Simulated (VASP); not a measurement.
# FeCo (Pm-3m) in VASP: single point with PBE

Aim: the single point of FeCo with PBE.

Everything below comes from runs of VASP 6.6.1. Logs are shortened: lines on timing, memory, paths and dates and some standing lists are left out, and cuts for length are marked.

### Step 1. The cell of the first run

The structure is cubic, space group Pm-3m (No. 221). Conventional cell: a = 2.834 Å, b = 2.834 Å, c = 2.834 Å, α = 90.00°, β = 90.00°, γ = 90.00°. Within 3.2 Å of Co (site symmetry m-3m) lie 8 Fe at 2.45 Å and 6 Co at 2.83 Å. Within 3.2 Å of Fe (site symmetry m-3m) lie 8 Co at 2.45 Å and 6 Fe at 2.83 Å.

### Step 2. Single point, PBE

File INCAR:

```
PREC     = Accurate       # precision mode
ENCUT    = 600            # plane-wave cutoff, eV
EDIFF    = 1E-6           # SCF threshold, eV
ISMEAR   = -1             # smearing method
SIGMA    = 0.1            # smearing width, eV
LREAL    = F              # projectors in reciprocal space
LASPH    = T              # aspherical terms in the spheres
NELM     = 120            # most SCF steps
ALGO     = Normal         # electronic algorithm
ISIF     = 2              # what is computed and relaxed
LWAVE    = F              # write WAVECAR
LCHARG   = T              # write CHGCAR
GGA      = PE             # functional
LELF     = T              # ELF
LVHAR    = T            
NBANDS   = 16             # bands
GGA_COMPAT= F
```

File KPOINTS:

```
regular mesh
0
Gamma
  12 12 12
```

File POSCAR:

```
FeCo
1.0
    2.8343050000      0.0000000000      0.0000000000
    0.0000000000      2.8343050000      0.0000000000
    0.0000000000      0.0000000000      2.8343050000
Co Fe
1 1
Direct
    0.0000000000      0.0000000000      0.0000000000
    0.5000000000      0.5000000000      0.5000000000
```

Potentials or basis: VASP PAW PBE potentials, release 64 (Co, Fe).

The run is started by

```sh
> cat potpaw_PBE.64/Co/POTCAR potpaw_PBE.64/Fe/POTCAR > POTCAR
> mpirun -np 1 vasp_std > vasp.out
```

OUTCAR:

```text
PREC = Accurate
   ENCUT = 600
   EDIFF = 1E-6
   ISMEAR = -1
   LREAL = F
   LASPH = T
   NELM = 120
   ISIF = 2
   GGA = PE

 ion  position               nearest neighbor table
   1  0.000  0.000  0.000-   2 2.45   2 2.45   2 2.45   2 2.45   2 2.45   2 2.45   2 2.45   2 2.45

   2  0.500  0.500  0.500-   1 2.45   1 2.45   1 2.45   1 2.45   1 2.45   1 2.45   1 2.45   1 2.45

  LATTYP: Found a simple cubic cell.
 ALAT       =     2.8343050000

  Lattice vectors:

 A1 = (   2.8343050000,   0.0000000000,   0.0000000000)
 A2 = (   0.0000000000,   2.8343050000,   0.0000000000)
 A3 = (   0.0000000000,   0.0000000000,   2.8343050000)

Analysis of symmetry for initial positions (statically):
=====================================================================
 Subroutine PRICEL returns:
 Original cell was already a primitive cell.

 Routine SETGRP: Setting up the symmetry group for a
 simple cubic supercell.

 Subroutine GETGRP returns: Found 48 space group operations
 (whereof 48 operations were pure point group operations)
 out of a pool of 48 trial point group operations.

The static configuration has the point symmetry O_h .

Analysis of symmetry for dynamics (positions and initial velocities):
=====================================================================
 Subroutine PRICEL returns:
 Original cell was already a primitive cell.

 Routine SETGRP: Setting up the symmetry group for a
 simple cubic supercell.

 Subroutine GETGRP returns: Found 48 space group operations
 (whereof 48 operations were pure point group operations)
 out of a pool of 48 trial point group operations.

The dynamic configuration has the point symmetry O_h .

 Subroutine INISYM returns: Found 48 space group operations
 (whereof 48 operations are pure point group operations),
 and found     1 'primitive' translations

----------------------------------------------------------------------------------------

                                     Primitive cell

  volume of cell :      22.7688

  direct lattice vectors                    reciprocal lattice vectors
     2.834305000  0.000000000  0.000000000     0.352820180  0.000000000  0.000000000
     0.000000000  2.834305000  0.000000000     0.000000000  0.352820180  0.000000000
     0.000000000  0.000000000  2.834305000     0.000000000  0.000000000  0.352820180

  length of vectors
     2.834305000  2.834305000  2.834305000     0.352820180  0.352820180  0.352820180

  position of ions in fractional coordinates (direct lattice)
     0.000000000  0.000000000  0.000000000
     0.500000000  0.500000000  0.500000000

  ion indices of the primitive-cell ions
   primitive index   ion index
                 1           1
                 2           2

----------------------------------------------------------------------------------------

 KPOINTS: regular mesh

Automatic generation of k-mesh.
 Grid dimensions read from file:
 generate k-points for:   12   12   12

 Generating k-lattice:

  Cartesian coordinates                     Fractional coordinates (reciprocal lattice)
     0.029401682  0.000000000  0.000000000     0.083333333  0.000000000  0.000000000
     0.000000000  0.029401682  0.000000000     0.000000000  0.083333333  0.000000000
     0.000000000  0.000000000  0.029401682     0.000000000  0.000000000  0.083333333

  Length of vectors
     0.029401682  0.029401682  0.029401682

  Shift w.r.t. Gamma in fractional coordinates (k-lattice)
     0.000000000  0.000000000  0.000000000

 Subroutine IBZKPT returns following result:
 ===========================================

 Found     84 irreducible k-points:

 Following reciprocal coordinates:
            Coordinates               Weight
  0.000000  0.000000  0.000000      1.000000
  0.083333  0.000000  0.000000      6.000000
  0.166667  0.000000  0.000000      6.000000
  0.250000  0.000000  0.000000      6.000000
  0.333333  0.000000  0.000000      6.000000
  0.416667  0.000000  0.000000      6.000000
[... 16 lines left out ...]
  0.333333  0.333333  0.000000     12.000000
  0.416667  0.333333  0.000000     24.000000
 [... further k-points ...]
   k-points           NKPTS =     84   k-points in BZ     NKDIM =     84   number of bands    NBANDS=     16
   number of dos      NEDOS =    301   number of ions     NIONS =      2
   total plane-waves  NPLWV =  13824
   dimension x,y,z NGX =    24 NGY =   24 NGZ =   24
   dimension x,y,z NGXF=    48 NGYF=   48 NGZF=   48
   ions per type =               1   1
   NGX,Y,Z   is equivalent  to a cutoff of  14.08, 14.08, 14.08 a.u.
   NGXF,Y,Z  is equivalent  to a cutoff of  28.15, 28.15, 28.15 a.u.
 SYSTEM =  unknown system
   PREC   = accura    normal or accurate (medium, high low for compatibility)
   ISTART =      0    job   : 0-new  1-cont  2-samecut
   ICHARG =      2    charge: 1-file 2-atom 10-const
   ISPIN  =      1    spin polarized calculation?
   LNONCOLLINEAR =      F non collinear calculations
   LSORBIT =      F    spin-orbit coupling
   LASPH  =      T    aspherical Exc in radial PAW
   ENCUT  =  600.0 eV  44.10 Ry    6.64 a.u.   5.66  5.66  5.66*2*pi/ulx,y,z
   NELM   =    120;   NELMIN=  2; NELMDL= -5     # of ELM steps
   EDIFF  = 0.1E-05   stopping-criterion for ELM
   LREAL  =      F    real-space projection
   EDIFFG = 0.1E-04   stopping-criterion for IOM
   NSW    =      0    number of steps for IOM
   IBRION =     -1    ionic relax: 0-MD 1-quasi-New 2-CG
   NFREE  =      0    steps in history (QN), initial steepest desc. (CG)
   ISIF   =      2    stress and relaxation
   ISYM   =      2    0-nonsym 1-usesym 2-fastsym
   POTIM  = 0.5000    time-step for ionic-motion
   TEBEG  =    0.0;   TEEND  =   0.0 temperature during run
   PSTRESS=    0.0 pullay stress
   NELECT =      17.0000    total number of electrons
   NUPDOWN=      -1.0000    fix difference up-down
   EMIN   =  10.00;   EMAX   =-10.00  energy-range for DOS
   EFERMI =   0.00;   METHOD = LEGACY
   ISMEAR =    -1;   SIGMA  =   0.10  broadening in eV -4-tet -1-fermi 0-gaus
   EFERMI_NEDOS =   21; number of points for ismear=-14 and -15
   IALGO  =     38    algorithm
   IMIX   =      4    mixing-type and parameters
     AMIX     =   0.40;   BMIX     =  1.00
     AMIX_MAG =   1.60;   BMIX_MAG =  1.00
  volume/ion in A,a.u.               =      11.38        76.83
  Fermi-wavevector in a.u.,A,eV,Ry     =   1.485176  2.806575 30.011015  2.205747
  Thomas-Fermi vector in A             =   2.598620
   LORBIT       =      0    0 simple, 1 ext, 2 COOP (PROOUT), +10 PAW based schemes
   GGA     = PE    functional components
   LHFCALC =     F    Hartree Fock is set to
   AEXX    =    0.0000 exact exchange contribution
   IVDW    =     0    specifies the selected vdW correction
   LEPSILON=     F    determine dielectric tensor
   LRPA    =     F    only Hartree local field effects (RPA)
 non-spin polarized calculation
  energy-cutoff  :      600.00
  volume of cell :       22.77
 maximum number of plane-waves:       772
 NGX is ok and might be reduce to    24
   NGX = 11   NGY = 11   NGZ = 11

 number of electron      17.0000000 magnetization

 Free energy of the ion-electron system (eV)
  ---------------------------------------------------
  ext. energy  EPLUGINS =         0.00000000
  ---------------------------------------------------
  free energy    TOTEN  =       -14.34786059 eV

  energy without entropy =      -14.11279727  energy(sigma->0) =      -14.23032893

 E-fermi :   7.6084     XC(G=0): -13.1428

 val. band max:        7.6074603634   @ k =   0.5000   0.5000   0.1667
 cond. band min:       7.6102558656   @ k =   0.3333   0.2500   0.0833
 fundamental gap:      0.0027955023
 Fermi energy:         7.6083883003

 k-point     1 :       0.0000    0.0000    0.0000
  band No.  band energies     occupation
      1      -0.8030      2.00000
      2       3.6428      2.00000
      3       3.6428      2.00000
      4       5.9840      2.00000
      5       5.9840      2.00000
      6       5.9840      2.00000
[... 8 lines left out ...]
     15      23.4221      0.00000
     16      23.4221      0.00000

 k-point     2 :       0.0833    0.0000    0.0000
  band No.  band energies     occupation
      1      -0.6604      2.00000
      2       3.6971      2.00000
      3       3.7054      2.00000
      4       5.9813      2.00000
      5       5.9813      2.00000
      6       6.0216      2.00000
[... 8 lines left out ...]
     15      23.4621      0.00000
     16      24.1192      0.00000

 k-point     3 :       0.1667    0.0000    0.0000
  band No.  band energies     occupation
      1      -0.2400      2.00000
      2       3.8386      2.00000
      3       3.8896      2.00000
      4       5.9792      2.00000
      5       5.9792      2.00000
      6       6.1318      2.00000
[... 8 lines left out ...]
     15      23.5860      0.00000
     16      25.0710      0.00000

 k-point     4 :       0.2500    0.0000    0.0000
  band No.  band energies     occupation
      1       0.4334      2.00000
      2       3.9999      2.00000
      3       4.1849      2.00000
      4       5.9941      2.00000
      5       5.9941      2.00000
      6       6.3068      2.00000
[... 8 lines left out ...]
     15      23.8048      0.00000
     16      25.6225      0.00000
[... 324 lines left out ...]
 k-point    22 :       0.5000    0.2500    0.0000
  band No.  band energies     occupation
      1       3.4037      2.00000
      2       3.4906      2.00000
      3       5.4174      2.00000
      4       5.4405      2.00000
      5       5.6407      2.00000
      6       5.7717      2.00000
[... 8 lines left out ...]
     15      25.5406      0.00000
     16      25.9449      0.00000

 k-point    23 :       0.3333    0.3333    0.0000
  band No.  band energies     occupation
      1       2.6728      2.00000
      2       3.9011      2.00000
      3       5.1725      2.00000
      4       5.5109      2.00000
      5       5.5795      2.00000
      6       6.0724      2.00000
[... 8 lines left out ...]
     15      23.6640      0.00000
     16      25.3421      0.00000

 k-point    24 :       0.4167    0.3333    0.0000
  band No.  band energies     occupation
      1       3.0809      2.00000
      2       3.6690      2.00000
      3       5.1078      2.00000
      4       5.3130      2.00000
      5       5.9542      2.00000
      6       6.3781      1.99999
[... 8 lines left out ...]
     15      24.9667      0.00000
     16      25.6522      0.00000

 [... further k-points ...]

------------------------ aborting loop because EDIFF is reached ----------------------------------------

  FORCE on cell =-STRESS in cart. coord.  units (eV):
  Direction    XX          YY          ZZ          XY          YZ          ZX
  --------------------------------------------------------------------------------------
  -------------------------------------------------------------------------------------
  Total       -2.2826447     -2.2826447     -2.2826447      0.0000000      0.0000000     -0.0000000
  in kB     -160.6235271   -160.6235271   -160.6235271      0.0000000      0.0000000     -0.0000000
  external PRESSURE =    -160.6235271 kB  Pullay stress =       0.0000000 kB

 VOLUME and BASIS-vectors are now :
 -----------------------------------------------------------------------------
  energy-cutoff  :      600.00
  volume of cell :       22.77
      direct lattice vectors                 reciprocal lattice vectors
     2.834305000  0.000000000  0.000000000     0.352820180  0.000000000  0.000000000
     0.000000000  2.834305000  0.000000000     0.000000000  0.352820180  0.000000000
     0.000000000  0.000000000  2.834305000     0.000000000  0.000000000  0.352820180

 POSITION                                       TOTAL-FORCE (eV/Angst)
 -----------------------------------------------------------------------------------
      0.00000      0.00000      0.00000         0.000000      0.000000      0.000000
      1.41715      1.41715      1.41715         0.000000      0.000000      0.000000
 -----------------------------------------------------------------------------------
    total drift:                                0.000000      0.000000     -0.000000

  FREE ENERGIE OF THE ION-ELECTRON SYSTEM (eV)
  ---------------------------------------------------
  free  energy   TOTEN  =       -14.3478605863 eV

  energy  without entropy=      -14.1127972650  energy(sigma->0) =      -14.23032893
```

It took 18 s on 1 thread of Intel Xeon Platinum 8488C (Sapphire Rapids), shared host; peak memory 0.17 GiB.

Results:

```yaml
Free_energy: -14.3479 eV
Pressure: -16.1 GPa
Band_gap_on_the_k_mesh: zero (an odd number of electrons rules out a gap without spin polarisation)
```

Caveat: the cell stands under tension; the run has no spin polarisation. Spin polarisation is off, so any magnetic state and its effect on volume and gap are missing.
